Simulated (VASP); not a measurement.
# AgI (P6_3mc) in VASP: a series of runs

The runs below take AgI through single point, with PBEsol+U, LDA.

All numbers are computed with VASP 6.6.1; they aren't measurements. Logs are shortened: lines on timing, memory, paths and dates and some standing lists are left out, and cuts for length are marked.

### 1 The cell of the first run

The structure is hexagonal, space group P6_3mc (No. 186). The conventional cell has a = 4.590 Å, b = 4.590 Å, c = 7.520 Å, α = 90.00°, β = 90.00°, γ = 120.00°. I (site symmetry 3m) has 4 Ag at 2.78 to 2.82 Å within 3.7 Å. Within 3.7 Å of Ag (site symmetry 3m) lie 4 I at 2.78 to 2.82 Å.

### 2 Single point, PBEsol+U

INCAR

```
ALGO     = Normal         # electronic algorithm
EDIFF    = 1E-6           # SCF threshold, eV
ENCUT    = 500            # plane-wave cutoff, eV
GGA      = PS             # functional
GGA_COMPAT= F            
ISIF     = 2              # what is computed and relaxed
ISMEAR   = -1             # smearing method
LASPH    = T              # aspherical terms in the spheres
LCHARG   = T              # write CHGCAR
LDAU     = T              # DFT+U
LDAUJ    = 0 0          
LDAUL    = -1 2           # shell
LDAUPRINT= 1            
LDAUTYPE = 2            
LDAUU    = 0 6            # U, eV
LELF     = T              # ELF
LMAXMIX  = 4              # l up to which the mixer works
LREAL    = F              # projectors in reciprocal space
LVHAR    = T            
LWAVE    = F              # write WAVECAR
NBANDS   = 26             # bands
NELM     = 200            # most SCF steps
PREC     = Accurate       # precision mode
SIGMA    = 0.05           # smearing width, eV
```

KPOINTS

```
k-points
0
Gamma
  7 7 4
```

POSCAR

```
AgI
1.0
    4.5900000000      0.0000000000      0.0000000000
   -2.2950000000      3.9750566034      0.0000000000
    0.0000000000      0.0000000000      7.5200000000
I Ag
2 2
Direct
    0.3333333333      0.6666666667      0.5000000000
    0.6666666667      0.3333333333      0.0000000000
    0.3333333333      0.6666666667      0.1300000000
    0.6666666667      0.3333333333      0.6300000000
```

Potentials or basis: VASP PAW PBE potentials, release 64 (I, Ag).

Run with:

```
cat potpaw_PBE.64/I/POTCAR potpaw_PBE.64/Ag/POTCAR > POTCAR
mpirun -np 1 vasp_std > vasp.out
```

OUTCAR:

```text
EDIFF = 1E-6
   ENCUT = 500
   GGA = PS
   ISIF = 2
   ISMEAR = -1
   LASPH = T
   LREAL = F
   NELM = 200
   PREC = Accurate

 ion  position               nearest neighbor table
   1  0.333  0.667  0.500-   3 2.78   4 2.82   4 2.82   4 2.82
   2  0.667  0.333  0.000-   4 2.78   3 2.82   3 2.82   3 2.82
   3  0.333  0.667  0.130-   1 2.78   2 2.82   2 2.82   2 2.82
   4  0.667  0.333  0.630-   2 2.78   1 2.82   1 2.82   1 2.82

  LATTYP: Found a hexagonal cell.
 ALAT       =     4.5900000000
 C/A-ratio  =     1.6383442266

  Lattice vectors:

 A1 = (   4.5900000000,   0.0000000000,   0.0000000000)
 A2 = (  -2.2950000000,   3.9750566034,   0.0000000000)
 A3 = (   0.0000000000,   0.0000000000,   7.5200000000)

Analysis of symmetry for initial positions (statically):
=====================================================================
 Subroutine PRICEL returns:
 Original cell was already a primitive cell.

 Routine SETGRP: Setting up the symmetry group for a
 hexagonal supercell.

 Subroutine GETGRP returns: Found 12 space group operations
 (whereof  6 operations were pure point group operations)
 out of a pool of 24 trial point group operations.

The static configuration has the point symmetry C_3v.
 The point group associated with its full space group is C_6v.

Analysis of symmetry for dynamics (positions and initial velocities):
=====================================================================
 Subroutine PRICEL returns:
 Original cell was already a primitive cell.

 Routine SETGRP: Setting up the symmetry group for a
 hexagonal supercell.

 Subroutine GETGRP returns: Found 12 space group operations
 (whereof  6 operations were pure point group operations)
 out of a pool of 24 trial point group operations.

The dynamic configuration has the point symmetry C_3v.
 The point group associated with its full space group is C_6v.

 Subroutine INISYM returns: Found 12 space group operations
 (whereof  6 operations are pure point group operations),
 and found     1 'primitive' translations

----------------------------------------------------------------------------------------

                                     Primitive cell

  volume of cell :     137.2062

  direct lattice vectors                    reciprocal lattice vectors
     4.590000000  0.000000000  0.000000000     0.217864924  0.125784372  0.000000000
    -2.295000000  3.975056603  0.000000000     0.000000000  0.251568745  0.000000000
     0.000000000  0.000000000  7.520000000     0.000000000  0.000000000  0.132978723

  length of vectors
     4.590000000  4.590000000  7.520000000     0.251568745  0.251568745  0.132978723

  position of ions in fractional coordinates (direct lattice)
     0.333333333  0.666666667  0.500000000
     0.666666667  0.333333333  0.000000000
     0.333333333  0.666666667  0.130000000
     0.666666667  0.333333333  0.630000000

  ion indices of the primitive-cell ions
   primitive index   ion index
                 1           1
                 2           2
                 3           3
                 4           4

----------------------------------------------------------------------------------------

 KPOINTS: k-points

Automatic generation of k-mesh.
 Grid dimensions read from file:
 generate k-points for:    7    7    4

 Generating k-lattice:

  Cartesian coordinates                     Fractional coordinates (reciprocal lattice)
     0.031123561  0.017969196  0.000000000     0.142857143  0.000000000  0.000000000
     0.000000000  0.035938392  0.000000000     0.000000000  0.142857143  0.000000000
     0.000000000  0.000000000  0.033244681     0.000000000  0.000000000  0.250000000

  Length of vectors
     0.035938392  0.035938392  0.033244681

[... 59 lines left out ...]
   ISYM   =      2    0-nonsym 1-usesym 2-fastsym
   POTIM  = 0.5000    time-step for ionic-motion
   TEBEG  =    0.0;   TEEND  =   0.0 temperature during run
   PSTRESS=    0.0 pullay stress
   NELECT =      36.0000    total number of electrons
   NUPDOWN=      -1.0000    fix difference up-down
   EMIN   =  10.00;   EMAX   =-10.00  energy-range for DOS
   EFERMI =   0.00;   METHOD = LEGACY
   ISMEAR =    -1;   SIGMA  =   0.05  broadening in eV -4-tet -1-fermi 0-gaus
   EFERMI_NEDOS =   21; number of points for ismear=-14 and -15
   IALGO  =     38    algorithm
   IMIX   =      4    mixing-type and parameters
     AMIX     =   0.40;   BMIX     =  1.00
     AMIX_MAG =   1.60;   BMIX_MAG =  1.00
  volume/ion in A,a.u.               =      34.30       231.48
  Fermi-wavevector in a.u.,A,eV,Ry     =   1.048056  1.980538 14.944923  1.098421
  Thomas-Fermi vector in A             =   2.182962
   LORBIT       =      0    0 simple, 1 ext, 2 COOP (PROOUT), +10 PAW based schemes
 LDA+U is selected, type is set to LDAUTYPE =  2
   angular momentum for each species LDAUL =    -1    2
   U (eV)           for each species LDAUU =   0.0  6.0
   J (eV)           for each species LDAUJ =   0.0  0.0
   GGA     = PS    functional components
   LHFCALC =     F    Hartree Fock is set to
   AEXX    =    0.0000 exact exchange contribution
   IVDW    =     0    specifies the selected vdW correction
   LEPSILON=     F    determine dielectric tensor
   LRPA    =     F    only Hartree local field effects (RPA)
 non-spin polarized calculation
  energy-cutoff  :      500.00
  volume of cell :      137.21
 maximum number of plane-waves:      3525
 NGX is ok and might be reduce to    36
   NGX = 17   NGY = 17   NGZ = 27

atom =   3  type =  2  l = 2

 onsite density matrix

spin component  1

  0.9598  0.0000 -0.0000  0.0041 -0.0000
  0.0000  0.9570  0.0000  0.0000  0.0041
 -0.0000  0.0000  0.9627  0.0000  0.0000
  0.0041  0.0000  0.0000  0.9570  0.0000
 -0.0000  0.0041  0.0000  0.0000  0.9598

spin component  2

  0.9598  0.0000 -0.0000  0.0041 -0.0000
  0.0000  0.9570  0.0000  0.0000  0.0041
 -0.0000  0.0000  0.9627  0.0000  0.0000
  0.0041  0.0000  0.0000  0.9570  0.0000
 -0.0000  0.0041  0.0000  0.0000  0.9598

 occupancies and eigenvectors

  o =  0.9541  v = -0.5855  0.0000 -0.0000  0.8107 -0.0000  0.0000  0.0000  0.0000  0.0000  0.0000      0.0000  0.0000  0.0000  0.0000  0.0000  0.0000  0.0000  0.0000  0.0000  0.0000
  o =  0.9541  v =  0.0000  0.0000  0.0000  0.0000  0.0000 -0.5855  0.0000 -0.0000  0.8107 -0.0000      0.0000  0.0000  0.0000  0.0000  0.0000  0.0000  0.0000  0.0000  0.0000  0.0000
  o =  0.9541  v =  0.0000  0.8107  0.0000 -0.0000 -0.5855  0.0000  0.0000  0.0000  0.0000  0.0000      0.0000  0.0000  0.0000  0.0000  0.0000  0.0000  0.0000  0.0000  0.0000  0.0000
  o =  0.9541  v =  0.0000  0.0000  0.0000  0.0000  0.0000  0.0000  0.8107  0.0000 -0.0000 -0.5855      0.0000  0.0000  0.0000  0.0000  0.0000  0.0000  0.0000  0.0000  0.0000  0.0000
  o =  0.9627  v =  0.0000  0.0000 -1.0000 -0.0000  0.0000  0.0000  0.0000  0.0000  0.0000  0.0000      0.0000  0.0000  0.0000  0.0000  0.0000  0.0000  0.0000  0.0000  0.0000  0.0000
  o =  0.9627  v =  0.0000  0.0000  0.0000  0.0000  0.0000  0.0000  0.0000 -1.0000 -0.0000  0.0000      0.0000  0.0000  0.0000  0.0000  0.0000  0.0000  0.0000  0.0000  0.0000  0.0000
  o =  0.9627  v = -0.8107 -0.0000  0.0000 -0.5855  0.0000  0.0000  0.0000  0.0000  0.0000  0.0000      0.0000  0.0000  0.0000  0.0000  0.0000  0.0000  0.0000  0.0000  0.0000  0.0000
  o =  0.9627  v =  0.0000  0.0000  0.0000  0.0000  0.0000 -0.8107 -0.0000  0.0000 -0.5855  0.0000      0.0000  0.0000  0.0000  0.0000  0.0000  0.0000  0.0000  0.0000  0.0000  0.0000
  o =  0.9627  v =  0.0000  0.0000  0.0000  0.0000  0.0000  0.0000  0.5855  0.0000  0.0000  0.8107      0.0000  0.0000  0.0000  0.0000  0.0000  0.0000  0.0000  0.0000  0.0000  0.0000
  o =  0.9627  v =  0.0000  0.5855  0.0000  0.0000  0.8107  0.0000  0.0000  0.0000  0.0000  0.0000      0.0000  0.0000  0.0000  0.0000  0.0000  0.0000  0.0000  0.0000  0.0000  0.0000

atom =   4  type =  2  l = 2

 onsite density matrix

spin component  1

  0.9598  0.0000 -0.0000 -0.0041 -0.0000
  0.0000  0.9570 -0.0000  0.0000 -0.0041
 -0.0000 -0.0000  0.9627 -0.0000  0.0000
 -0.0041  0.0000 -0.0000  0.9570 -0.0000
 -0.0000 -0.0041  0.0000 -0.0000  0.9598

spin component  2

  0.9598  0.0000 -0.0000 -0.0041 -0.0000
  0.0000  0.9570 -0.0000  0.0000 -0.0041
 -0.0000 -0.0000  0.9627 -0.0000  0.0000
 -0.0041  0.0000 -0.0000  0.9570 -0.0000
 -0.0000 -0.0041  0.0000 -0.0000  0.9598

 occupancies and eigenvectors

  o =  0.9541  v =  0.5855  0.0000 -0.0000  0.8107  0.0000  0.0000  0.0000  0.0000  0.0000  0.0000      0.0000  0.0000  0.0000  0.0000  0.0000  0.0000  0.0000  0.0000  0.0000  0.0000
  o =  0.9541  v =  0.0000  0.0000  0.0000  0.0000  0.0000  0.5855  0.0000 -0.0000  0.8107  0.0000      0.0000  0.0000  0.0000  0.0000  0.0000  0.0000  0.0000  0.0000  0.0000  0.0000
  o =  0.9541  v =  0.0000 -0.8107  0.0000  0.0000 -0.5855  0.0000  0.0000  0.0000  0.0000  0.0000      0.0000  0.0000  0.0000  0.0000  0.0000  0.0000  0.0000  0.0000  0.0000  0.0000
  o =  0.9541  v =  0.0000  0.0000  0.0000  0.0000  0.0000  0.0000 -0.8107  0.0000  0.0000 -0.5855      0.0000  0.0000  0.0000  0.0000  0.0000  0.0000  0.0000  0.0000  0.0000  0.0000
  o =  0.9627  v =  0.0000  0.0000  0.0000  0.0000  0.0000 -0.0000 -0.0000 -1.0000  0.0000  0.0000      0.0000  0.0000  0.0000  0.0000  0.0000  0.0000  0.0000  0.0000  0.0000  0.0000
  o =  0.9627  v = -0.0000 -0.0000 -1.0000  0.0000  0.0000  0.0000  0.0000  0.0000  0.0000  0.0000      0.0000  0.0000  0.0000  0.0000  0.0000  0.0000  0.0000  0.0000  0.0000  0.0000
  o =  0.9627  v =  0.8107 -0.0000  0.0000 -0.5855  0.0000  0.0000  0.0000  0.0000  0.0000  0.0000      0.0000  0.0000  0.0000  0.0000  0.0000  0.0000  0.0000  0.0000  0.0000  0.0000
  o =  0.9627  v =  0.0000  0.0000  0.0000  0.0000  0.0000  0.8107 -0.0000  0.0000 -0.5855  0.0000      0.0000  0.0000  0.0000  0.0000  0.0000  0.0000  0.0000  0.0000  0.0000  0.0000
  o =  0.9627  v = -0.0000 -0.5855  0.0000  0.0000  0.8107  0.0000  0.0000  0.0000  0.0000  0.0000      0.0000  0.0000  0.0000  0.0000  0.0000  0.0000  0.0000  0.0000  0.0000  0.0000
  o =  0.9627  v =  0.0000  0.0000  0.0000  0.0000  0.0000 -0.0000 -0.5855  0.0000  0.0000  0.8107      0.0000  0.0000  0.0000  0.0000  0.0000  0.0000  0.0000  0.0000  0.0000  0.0000

 number of electron      36.0000011 magnetization

 Free energy of the ion-electron system (eV)
  ---------------------------------------------------
  ext. energy  EPLUGINS =         0.00000000
  ---------------------------------------------------
  free energy    TOTEN  =        -7.80763694 eV

  energy without entropy =       -7.80763694  energy(sigma->0) =       -7.80763694

 E-fermi :   3.4086     XC(G=0):  -8.5492

 val. band max:        2.4181242249   @ k =   0.0000   0.0000   0.0000
 cond. band min:       4.3571272608   @ k =   0.0000   0.0000   0.0000
 fundamental gap:      1.9390030359
 Fermi energy:         3.4085964275

 k-point     1 :       0.0000    0.0000    0.0000
  band No.  band energies     occupation
      1      -9.8287      2.00000
      2      -9.5788      2.00000
      3      -2.8472      2.00000
      4      -2.7851      2.00000
      5      -2.7851      2.00000
      6      -2.6490      2.00000
[... 685 lines left out ...]
     25      10.4525      0.00000
     26      10.4525      0.00000

------------------------ aborting loop because EDIFF is reached ----------------------------------------

  FORCE on cell =-STRESS in cart. coord.  units (eV):
  Direction    XX          YY          ZZ          XY          YZ          ZX
  --------------------------------------------------------------------------------------
  -------------------------------------------------------------------------------------
  Total       -0.5612723     -0.5612723     -0.1857161      0.0000000      0.0000000      0.0000000
  in kB       -6.5540586     -6.5540586     -2.1686338      0.0000000      0.0000000      0.0000000
  external PRESSURE =      -5.0922503 kB  Pullay stress =       0.0000000 kB

 VOLUME and BASIS-vectors are now :
 -----------------------------------------------------------------------------
  energy-cutoff  :      500.00
  volume of cell :      137.21
      direct lattice vectors                 reciprocal lattice vectors
     4.590000000  0.000000000  0.000000000     0.217864924  0.125784372  0.000000000
    -2.295000000  3.975056603  0.000000000     0.000000000  0.251568745  0.000000000
     0.000000000  0.000000000  7.520000000     0.000000000  0.000000000  0.132978723

 POSITION                                       TOTAL-FORCE (eV/Angst)
 -----------------------------------------------------------------------------------
     -0.00000      2.65004      3.76000         0.000000      0.000000      0.078817
      2.29500      1.32502      0.00000         0.000000     -0.000000      0.078817
     -0.00000      2.65004      0.97760         0.000000     -0.000000     -0.078817
      2.29500      1.32502      4.73760        -0.000000      0.000000     -0.078817
 -----------------------------------------------------------------------------------
    total drift:                                0.000000      0.000000      0.000464

  FREE ENERGIE OF THE ION-ELECTRON SYSTEM (eV)
  ---------------------------------------------------
  free  energy   TOTEN  =        -7.8076369383 eV

  energy  without entropy=       -7.8076369381  energy(sigma->0) =       -7.80763694
```

It took 37 s on 1 thread of Intel Xeon 6975P-C (Granite Rapids), shared host; peak memory 0.28 GiB.

What came out:

| Property | Result |
| --- | --- |
| Free energy | -7.8076 eV |
| Pressure | -0.5 GPa |
| Largest force | 0.079 eV/Å |
| Band gap on the k mesh | 1.94 eV |

Forces in eV/Å, atoms in the order of the input:
```
I    0.000  0.000  0.079
I    0.000  0.000  0.079
Ag   0.000  0.000 -0.079
Ag   0.000  0.000 -0.079
```

Stress tensor (GPa, compression positive):
```
-0.66  0.00  0.00
 0.00 -0.66  0.00
 0.00  0.00 -0.22
```

Eigenvalues of the final occupation matrices:
| site | spin | trace | eigenvalues |
| --- | --- | --- | --- |
| site 3 d | 1 | 4.80 | 0.95 0.95 0.96 0.96 0.96 |
| site 3 d | 2 | 4.80 | 0.95 0.95 0.96 0.96 0.96 |
| site 4 d | 1 | 4.80 | 0.95 0.95 0.96 0.96 0.96 |
| site 4 d | 2 | 4.80 | 0.95 0.95 0.96 0.96 0.96 |

Caveat: the PAW data sets were made with another functional, which shifts forces and pressure a little; spin-orbit coupling is left out, which moves the levels of the heavy elements.

### 3 Single point, PBEsol+U

INCAR

```
SYSTEM = AgI
  PREC = Accurate
  ENCUT = 500
  EDIFF = 1E-6
  ISMEAR = -1
  SIGMA = 0.05
  LREAL = .FALSE.
  LASPH = .TRUE.
  NELM = 200
  ALGO = Normal
  ISIF = 2
  LWAVE = .FALSE.
  LCHARG = .FALSE.
  LMAXMIX = 4
  LDAU = .TRUE.
  LDAUTYPE = 2
  LDAUL = -1 2
  LDAUU = 0 8
  LDAUJ = 0 0
  LDAUPRINT = 1
  GGA = PS
  NBANDS = 26
  GGA_COMPAT = .FALSE.
```

KPOINTS

```
Automatic mesh
0
G
  7 7 4
  0 0 0
```

POSCAR is that of step 2.

Potentials or basis: VASP PAW PBE potentials, release 64 (I, Ag).

Run with:

```
cat potpaw_PBE.64/I/POTCAR potpaw_PBE.64/Ag/POTCAR > POTCAR
mpirun -np 1 vasp_std > vasp.out
```

Run time: 36 s. Hardware: 1 thread of Intel Xeon 6975P-C (Granite Rapids), shared host; peak memory 0.28 GiB.

The run converged. Its results:

- Free energy: -7.1153 eV
- Pressure: -0.6 GPa
- Largest force: 0.078 eV/Å
- Band gap on the k mesh: 2.13 eV

Forces on the atoms (eV/Å):
```
I    0.000  0.000  0.078
I    0.000  0.000  0.078
Ag   0.000  0.000 -0.078
Ag   0.000  0.000 -0.078
```

Stress tensor (GPa, compression positive):
```
-0.73  0.00  0.00
 0.00 -0.73  0.00
 0.00  0.00 -0.31
```

Levels at points of the mesh, in eV from the valence-band top:
| k point | band 14 | band 15 | band 16 | band 17 | band 18 | band 19 | band 20 | band 21 | band 22 | band 23 |
| --- | --- | --- | --- | --- | --- | --- | --- | --- | --- | --- |
| (0.00, 0.00, 0.00) | -0.61 | -0.61 | -0.03 | 0.00 | 0.00 | 2.13 | 3.44 | 6.55 | 6.55 | 6.68 |
| (0.00, 0.00, 0.50) | -1.85 | -0.31 | -0.31 | -0.31 | -0.31 | 3.45 | 3.45 | 6.31 | 6.31 | 6.79 |

Eigenvalues of the final occupation matrices:
| site | spin | trace | eigenvalues |
| --- | --- | --- | --- |
| site 3 d | 1 | 4.85 | 0.96 0.96 0.97 0.97 0.97 |
| site 3 d | 2 | 4.85 | 0.96 0.96 0.97 0.97 0.97 |
| site 4 d | 1 | 4.85 | 0.96 0.96 0.97 0.97 0.97 |
| site 4 d | 2 | 4.85 | 0.96 0.96 0.97 0.97 0.97 |

Caveat: the PAW data sets were made with another functional, which shifts forces and pressure a little; spin-orbit coupling is left out, which moves the levels of the heavy elements.

(Continued in part 2 of 2.)
